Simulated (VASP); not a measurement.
# Se (P4/mmm) in VASP: single point with PBE

Aim: the single point of Se with PBE.

Program: VASP 6.6.1. These are calculated values, not measurements. Logs are shortened: lines on timing, memory, paths and dates and some standing lists are left out, and cuts for length are marked.

### Step 1. The cell of the first run

The structure is tetragonal, space group P4/mmm (No. 123). Conventional cell: a = 2.635 Å, b = 2.635 Å, c = 4.338 Å, α = 90.00°, β = 90.00°, γ = 90.00°. Se (site symmetry 4/mmm) has 4 Se at 2.63 Å within 3.5 Å.

### Step 2. Single point, PBE

The input, INCAR:

```
SYSTEM = Se
  PREC = Accurate
  ENCUT = 500
  EDIFF = 1E-6
  ISMEAR = 0
  SIGMA = 0.2
  LREAL = .False.
  LASPH = .True.
  NELM = 120
  ALGO = Normal
  ISIF = 2
  LWAVE = .False.
  LCHARG = .False.
  GGA = PE
  NBANDS = 34
  GGA_COMPAT = .False.
```

The input, KPOINTS:

```
Automatic mesh
0
Gamma
  4 4 4
  0 0 0
```

The input, POSCAR:

```
Se
1.0
    5.2690593372      0.0000000000      0.0000000000
    0.0000000000      5.2690593372      0.0000000000
    0.0000000000      0.0000000000      8.6751494440
Se
8
Direct
    0.0000000000      0.0000000000      0.2500000000
    0.0000000000      0.0000000000      0.7500000000
    0.0000000000      0.5000000000      0.2500000000
    0.0000000000      0.5000000000      0.7500000000
    0.5000000000      0.0000000000      0.2500000000
    0.5000000000      0.0000000000      0.7500000000
    0.5000000000      0.5000000000      0.2500000000
    0.5000000000      0.5000000000      0.7500000000
```

Potentials or basis: VASP PAW PBE potentials, release 64 (Se).

The run is started by

```console
> cat potpaw_PBE.64/Se/POTCAR > POTCAR
> mpirun -np 1 vasp_std > vasp.out
```

OUTCAR:

```text
SYSTEM = Se
   PREC = Accurate
   ENCUT = 500
   EDIFF = 1E-6
   ISMEAR = 0
   LREAL = .False.
   LASPH = .True.
   NELM = 120
   ISIF = 2
   GGA = PE

 ion  position               nearest neighbor table
   1  0.000  0.000  0.250-   3 2.63   5 2.63   3 2.63   5 2.63
   2  0.000  0.000  0.750-   4 2.63   6 2.63   4 2.63   6 2.63
   3  0.000  0.500  0.250-   1 2.63   7 2.63   1 2.63   7 2.63
   4  0.000  0.500  0.750-   2 2.63   8 2.63   2 2.63   8 2.63
   5  0.500  0.000  0.250-   1 2.63   7 2.63   7 2.63   1 2.63
   6  0.500  0.000  0.750-   2 2.63   8 2.63   8 2.63   2 2.63
   7  0.500  0.500  0.250-   3 2.63   5 2.63   5 2.63   3 2.63
   8  0.500  0.500  0.750-   4 2.63   6 2.63   6 2.63   4 2.63

  LATTYP: Found a simple tetragonal cell.
 ALAT       =     5.2690593372
 C/A-ratio  =     1.6464322925

  Lattice vectors:

 A1 = (   5.2690593372,   0.0000000000,   0.0000000000)
 A2 = (   0.0000000000,   5.2690593372,   0.0000000000)
 A3 = (   0.0000000000,   0.0000000000,   8.6751494440)

Analysis of symmetry for initial positions (statically):
=====================================================================
 Subroutine PRICEL returns following result:

  LATTYP: Found a simple tetragonal cell.
 ALAT       =     2.6345296686
 C/A-ratio  =     1.6464322925

  Lattice vectors:

 A1 = (   2.6345296686,   0.0000000000,   0.0000000000)
 A2 = (   0.0000000000,   2.6345296686,   0.0000000000)
 A3 = (   0.0000000000,   0.0000000000,   4.3375747220)

   8 primitive cells build up your supercell.

 Routine SETGRP: Setting up the symmetry group for a
 simple tetragonal supercell.

 Subroutine GETGRP returns: Found 16 space group operations
 (whereof 16 operations were pure point group operations)
 out of a pool of 16 trial point group operations.

The static configuration has the point symmetry D_4h.

Analysis of symmetry for dynamics (positions and initial velocities):
=====================================================================
 Subroutine PRICEL returns following result:

  LATTYP: Found a simple tetragonal cell.
 ALAT       =     2.6345296686
 C/A-ratio  =     1.6464322925

  Lattice vectors:

 A1 = (   2.6345296686,   0.0000000000,   0.0000000000)
 A2 = (   0.0000000000,   2.6345296686,   0.0000000000)
 A3 = (   0.0000000000,   0.0000000000,   4.3375747220)

   8 primitive cells build up your supercell.

 Routine SETGRP: Setting up the symmetry group for a
 simple tetragonal supercell.

 Subroutine GETGRP returns: Found 16 space group operations
 (whereof 16 operations were pure point group operations)
 out of a pool of 16 trial point group operations.

The dynamic configuration has the point symmetry D_4h.

 Subroutine INISYM returns: Found 16 space group operations
 (whereof 16 operations are pure point group operations),
 and found     8 'primitive' translations

----------------------------------------------------------------------------------------

                                     Primitive cell

  volume of cell :      30.1060

  direct lattice vectors                    reciprocal lattice vectors
     2.634529669  0.000000000  0.000000000     0.379574393  0.000000000  0.000000000
     0.000000000  2.634529669  0.000000000     0.000000000  0.379574393  0.000000000
     0.000000000  0.000000000  4.337574722     0.000000000  0.000000000  0.230543579

  length of vectors
     2.634529669  2.634529669  4.337574722     0.379574393  0.379574393  0.230543579

  position of ions in fractional coordinates (direct lattice)
     0.000000000  0.000000000  0.500000000

  ion indices of the primitive-cell ions
   primitive index   ion index
                 1           1

----------------------------------------------------------------------------------------

 KPOINTS: Automatic mesh

Automatic generation of k-mesh.
 Grid dimensions read from file:
 generate k-points for:    4    4    4

 Generating k-lattice:

  Cartesian coordinates                     Fractional coordinates (reciprocal lattice)
     0.047446799  0.000000000  0.000000000     0.250000000  0.000000000  0.000000000
     0.000000000  0.047446799  0.000000000     0.000000000  0.250000000  0.000000000
     0.000000000  0.000000000  0.028817947     0.000000000  0.000000000  0.250000000

  Length of vectors
     0.047446799  0.047446799  0.028817947

  Shift w.r.t. Gamma in fractional coordinates (k-lattice)
     0.000000000  0.000000000  0.000000000

 Subroutine IBZKPT returns following result:
 ===========================================

 Found     18 irreducible k-points:

 Following reciprocal coordinates:
            Coordinates               Weight
  0.000000  0.000000  0.000000      1.000000
  0.250000  0.000000  0.000000      4.000000
  0.500000  0.000000  0.000000      2.000000
  0.250000  0.250000  0.000000      4.000000
  0.500000  0.250000  0.000000      4.000000
  0.500000  0.500000  0.000000      1.000000
[... 10 lines left out ...]
  0.500000  0.250000  0.500000      4.000000
  0.500000  0.500000  0.500000      1.000000
   k-points           NKPTS =     18   k-points in BZ     NKDIM =     18   number of bands    NBANDS=     34
   number of dos      NEDOS =    301   number of ions     NIONS =      8
   total plane-waves  NPLWV = 102400
   dimension x,y,z NGX =    40 NGY =   40 NGZ =   64
   dimension x,y,z NGXF=    80 NGYF=   80 NGZF=  128
   ions per type =               8
   NGX,Y,Z   is equivalent  to a cutoff of  12.62, 12.62, 12.26 a.u.
   NGXF,Y,Z  is equivalent  to a cutoff of  25.24, 25.24, 24.53 a.u.
 SYSTEM =  Se
   PREC   = accura    normal or accurate (medium, high low for compatibility)
   ISTART =      0    job   : 0-new  1-cont  2-samecut
   ICHARG =      2    charge: 1-file 2-atom 10-const
   ISPIN  =      1    spin polarized calculation?
   LNONCOLLINEAR =      F non collinear calculations
   LSORBIT =      F    spin-orbit coupling
   LASPH  =      T    aspherical Exc in radial PAW
   ENCUT  =  500.0 eV  36.75 Ry    6.06 a.u.   9.61  9.61 15.82*2*pi/ulx,y,z
   NELM   =    120;   NELMIN=  2; NELMDL= -5     # of ELM steps
   EDIFF  = 0.1E-05   stopping-criterion for ELM
   LREAL  =      F    real-space projection
   EDIFFG = 0.1E-04   stopping-criterion for IOM
   NSW    =      0    number of steps for IOM
   IBRION =     -1    ionic relax: 0-MD 1-quasi-New 2-CG
   NFREE  =      0    steps in history (QN), initial steepest desc. (CG)
   ISIF   =      2    stress and relaxation
   ISYM   =      2    0-nonsym 1-usesym 2-fastsym
   POTIM  = 0.5000    time-step for ionic-motion
   TEBEG  =    0.0;   TEEND  =   0.0 temperature during run
   PSTRESS=    0.0 pullay stress
   NELECT =      48.0000    total number of electrons
   NUPDOWN=      -1.0000    fix difference up-down
   EMIN   =  10.00;   EMAX   =-10.00  energy-range for DOS
   EFERMI =   0.00;   METHOD = LEGACY
   ISMEAR =     0;   SIGMA  =   0.20  broadening in eV -4-tet -1-fermi 0-gaus
   EFERMI_NEDOS =   21; number of points for ismear=-14 and -15
   IALGO  =     38    algorithm
   IMIX   =      4    mixing-type and parameters
     AMIX     =   0.40;   BMIX     =  1.00
     AMIX_MAG =   1.60;   BMIX_MAG =  1.00
  volume/ion in A,a.u.               =      30.11       203.17
  Fermi-wavevector in a.u.,A,eV,Ry     =   0.956256  1.807062 12.441516  0.914426
  Thomas-Fermi vector in A             =   2.085168
   LORBIT       =      0    0 simple, 1 ext, 2 COOP (PROOUT), +10 PAW based schemes
   GGA     = PE    functional components
   LHFCALC =     F    Hartree Fock is set to
   AEXX    =    0.0000 exact exchange contribution
   IVDW    =     0    specifies the selected vdW correction
   LEPSILON=     F    determine dielectric tensor
   LRPA    =     F    only Hartree local field effects (RPA)
 non-spin polarized calculation
 Gauss-broadening in eV      SIGMA  =   0.20
  energy-cutoff  :      500.00
  volume of cell :      240.85
 maximum number of plane-waves:      6148
 NGX is ok and might be reduce to    40

 number of electron      47.9999997 magnetization

 Free energy of the ion-electron system (eV)
  ---------------------------------------------------
  ext. energy  EPLUGINS =         0.00000000
  ---------------------------------------------------
  free energy    TOTEN  =       -26.45198509 eV

  energy without entropy =      -26.32875639  energy(sigma->0) =      -26.39037074

 E-fermi :   1.5922     XC(G=0):  -8.2374

 val. band max:        1.5521158308   @ k =   0.5000   0.0000   0.5000
 cond. band min:       1.6073572405   @ k =   0.2500   0.2500   0.0000
 fundamental gap:      0.0552414097
 Fermi energy:         1.5921753302

 k-point     1 :       0.0000    0.0000    0.0000
  band No.  band energies     occupation
      1     -13.8093      2.00000
      2     -13.7323      2.00000
      3     -10.8046      2.00000
      4     -10.8046      2.00000
      5     -10.7391      2.00000
      6     -10.7391      2.00000
[... 26 lines left out ...]
     33       6.5264      0.00000
     34       7.6174      0.00000

 k-point     2 :       0.2500    0.0000    0.0000
  band No.  band energies     occupation
      1     -13.5221      2.00000
      2     -13.4457      2.00000
      3     -11.5279      2.00000
      4     -11.4579      2.00000
      5     -10.5129      2.00000
      6     -10.4477      2.00000
[... 26 lines left out ...]
     33       7.0087      0.00000
     34       7.2735      0.00000

 k-point     3 :       0.5000    0.0000    0.0000
  band No.  band energies     occupation
      1     -12.6972      2.00000
      2     -12.6972      2.00000
      3     -12.6229      2.00000
      4     -12.6229      2.00000
      5      -9.6678      2.00000
      6      -9.6678      2.00000
[... 26 lines left out ...]
     33       6.7878      0.00000
     34       6.7878      0.00000

 k-point     4 :       0.2500    0.2500    0.0000
  band No.  band energies     occupation
      1     -13.2349      2.00000
      2     -13.1591      2.00000
      3     -11.2384      2.00000
      4     -11.2384      2.00000
      5     -11.1689      2.00000
      6     -11.1689      2.00000
[... 26 lines left out ...]
     33       6.1380      0.00000
     34       8.0290      0.00000

 k-point     5 :       0.5000    0.2500    0.0000
  band No.  band energies     occupation
      1     -12.4094      2.00000
      2     -12.4094      2.00000
      3     -12.3357      2.00000
      4     -12.3357      2.00000
      5     -10.4031      2.00000
      6     -10.4031      2.00000
[... 399 lines left out ...]
 k-point    16 :       0.2500    0.2500    0.5000
  band No.  band energies     occupation
      1     -13.1974      2.00000
      2     -13.1974      2.00000
      3     -11.2040      2.00000
      4     -11.2040      2.00000
      5     -11.2040      2.00000
      6     -11.2040      2.00000
[... 26 lines left out ...]
     33       7.9215      0.00000
     34       7.9218      0.00000

 k-point    17 :       0.5000    0.2500    0.5000
  band No.  band energies     occupation
      1     -12.3729      2.00000
      2     -12.3729      2.00000
      3     -12.3729      2.00000
      4     -12.3729      2.00000
      5     -10.3694      2.00000
      6     -10.3694      2.00000
[... 26 lines left out ...]
     33       8.6961      0.00000
     34       8.6961      0.00000

 k-point    18 :       0.5000    0.5000    0.5000
  band No.  band energies     occupation
      1     -11.5460      2.00000
      2     -11.5460      2.00000
      3     -11.5460      2.00000
      4     -11.5460      2.00000
      5     -11.5460      2.00000
      6     -11.5460      2.00000
[... 26 lines left out ...]
     33       9.4353      0.00000
     34       9.4353      0.00000

------------------------ aborting loop because EDIFF is reached ----------------------------------------

  FORCE on cell =-STRESS in cart. coord.  units (eV):
  Direction    XX          YY          ZZ          XY          YZ          ZX
  --------------------------------------------------------------------------------------
  -------------------------------------------------------------------------------------
  Total        1.3611406      1.3611406      0.1217627      0.0000000      0.0000000      0.0000000
  in kB        9.0546239      9.0546239      0.8099941      0.0000000      0.0000000      0.0000000
  external PRESSURE =       6.3064140 kB  Pullay stress =       0.0000000 kB

 VOLUME and BASIS-vectors are now :
 -----------------------------------------------------------------------------
  energy-cutoff  :      500.00
  volume of cell :      240.85
      direct lattice vectors                 reciprocal lattice vectors
     5.269059337  0.000000000  0.000000000     0.189787197  0.000000000  0.000000000
     0.000000000  5.269059337  0.000000000     0.000000000  0.189787197  0.000000000
     0.000000000  0.000000000  8.675149444     0.000000000  0.000000000  0.115271789

 POSITION                                       TOTAL-FORCE (eV/Angst)
 -----------------------------------------------------------------------------------
      0.00000      0.00000      2.16879         0.000000     -0.000000      0.000000
      0.00000      0.00000      6.50636         0.000000     -0.000000      0.000000
      0.00000      2.63453      2.16879        -0.000000     -0.000000      0.000000
      0.00000      2.63453      6.50636         0.000000     -0.000000     -0.000000
      2.63453      0.00000      2.16879        -0.000000      0.000000     -0.000000
      2.63453      0.00000      6.50636         0.000000      0.000000      0.000000
      2.63453      2.63453      2.16879        -0.000000      0.000000     -0.000000
      2.63453      2.63453      6.50636         0.000000      0.000000      0.000000
 -----------------------------------------------------------------------------------
    total drift:                                0.000000      0.000000     -0.000000

  FREE ENERGIE OF THE ION-ELECTRON SYSTEM (eV)
  ---------------------------------------------------
  free  energy   TOTEN  =       -26.4519850920 eV

  energy  without entropy=      -26.3287563870  energy(sigma->0) =      -26.39037074
```

Run time: 1.9 min. Hardware: 1 thread of Intel Xeon (Emerald Rapids), shared host; peak memory 0.34 GiB.

Results:

```
Free energy            : -26.4520 eV
Pressure               : 0.6 GPa
Band gap on the k mesh : zero (bands 24 and 25 overlap by 2.49 eV)
```

Caveat: this functional lacks dispersion, which binds layers or chains, so the pressure and a relaxed spacing across them are unreliable.

The gap in the log of VASP goes by the Fermi energy; the results here count the filled bands.